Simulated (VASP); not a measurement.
Here is a VASP 6.6.1 calculation.

Contents of INCAR:

```
SYSTEM = Si24W11
PREC = Accurate ; ENCUT = 400
EDIFF = 1E-6 ; ISMEAR = 1
SIGMA = 0.1 ; LREAL = Auto
LASPH = .True. ; NELM = 120
ALGO = Normal ; ISIF = 2
LWAVE = .False. ; LCHARG = .False.
GGA = PE ; NBANDS = 148
GGA_COMPAT = .False.
```

The input KPOINTS:

```
Automatic mesh
0
Gamma
  1 1 1
  0 0 0
```

The input POSCAR:

```
Si24W11
1.0
   -3.2292007300      3.2292007300      7.8679106400
    3.2292007300     -3.2292007300      7.8679106400
    4.8438010900      4.8438010900    -11.8018659700
Si W
24 11
Direct
    0.1630502991      0.1798541477     -0.0015019196
    0.3203719354      0.3376618176      0.0011766586
    0.1636714567      0.1627311312      0.3285135930
    0.3311705697      0.3326923085      0.3339350584
    0.1678310329      0.1692974949      0.6657660874
    0.3377509499      0.3368062889      0.6711736175
    0.1604054165      0.6663817049     -0.0073485677
    0.3301568839      0.8340151560     -0.0006349352
    0.1593784694      0.6569102534      0.3125691935
    0.3326654621      0.8298144888      0.3336780289
    0.1668049128      0.6686026131      0.6657266556
    0.3331895192      0.8351615660      0.6686256186
    0.6664755388      0.1703524626      0.0003447706
    0.8340478253      0.3401458869      0.0070328032
    0.6653277668      0.1672726335      0.3310526114
    0.8318626776      0.3336971454      0.3339708774
    0.6708380056      0.1679592329      0.6661948829
    0.8433835673      0.3409281192      0.6868383813
    0.6654184571      0.6768409431     -0.0008135140
    0.8236698148      0.8350621075      0.0005020850
    0.6613215695      0.6648445775      0.3280606430
    0.8313049789      0.8353819940      0.3349001063
    0.6651114506      0.6691876915      0.6647956719
    0.8356066121      0.8391568715      0.6716112903
   -0.0012138243     -0.0050155391     -0.0019557987
   -0.0021586630     -0.0040778686      0.3278614193
   -0.0026844668      0.0037974778      0.6667479609
   -0.4954158538      0.5026470632     -0.3281622161
    0.0021952018      0.5044278394      0.3388564001
   -0.0039348175      0.4982767623      0.6608500103
    0.4980077104      0.0024387960     -0.0001629918
    0.4951308713     -0.0060313776      0.3288265704
    0.5065406526      0.0053339654      0.6708504209
    0.5055069599      0.5017029226      0.0016631567
    0.4966734263      0.5031754996      0.3329437915
```

Potentials or basis: VASP PAW PBE potentials, release 64 (Si, W_sv).

The run is started by

```sh
$ cat potpaw_PBE.64/Si/POTCAR potpaw_PBE.64/W_sv/POTCAR > POTCAR
$ mpirun -np 1 vasp_gam > vasp.out
```

**Question.** Predict the largest force.

**Answer.** 0.009 eV/Å.

**Question.** What does it give for the pressure?

**Answer.** 0.0 GPa.

Forces on the atoms (eV/Å):
```
Si   0.001 -0.001  0.001
Si  -0.001  0.000 -0.001
Si   0.000  0.000 -0.001
Si   0.000  0.001  0.001
Si  -0.001  0.000 -0.002
Si   0.000  0.001  0.001
Si  -0.002  0.001 -0.002
Si  -0.001  0.000 -0.003
Si   0.001 -0.003 -0.002
Si   0.000 -0.001  0.001
Si  -0.002 -0.001 -0.001
Si  -0.001  0.000  0.001
Si   0.000  0.000  0.003
Si  -0.002  0.002 -0.001
Si   0.000  0.000 -0.002
Si   0.000  0.002  0.002
Si  -0.001 -0.002  0.000
Si   0.004  0.001  0.000
Si   0.000  0.001 -0.004
Si  -0.001  0.000  0.003
Si   0.000  0.000 -0.001
Si   0.000  0.001  0.002
Si   0.000  0.000 -0.002
Si   0.000  0.001  0.002
W    0.001 -0.002 -0.001
W   -0.004  0.005  0.000
W    0.006  0.000  0.002
W   -0.006  0.006  0.000
W   -0.001 -0.001 -0.003
W    0.000  0.001  0.005
W    0.002 -0.001  0.002
W    0.004  0.001 -0.003
W    0.004 -0.003  0.002
W    0.000 -0.001  0.002
W    0.000 -0.006  0.002
```

Caveat: the k points lie up to 0.92 Å⁻¹ apart, too coarse for converged energies, forces and pressures.

Run time: the PBE single point behind this (35 atoms in its input) took 3.6 min of wall time on one MPI rank of Intel Xeon 8481C. The host was shared with other jobs.
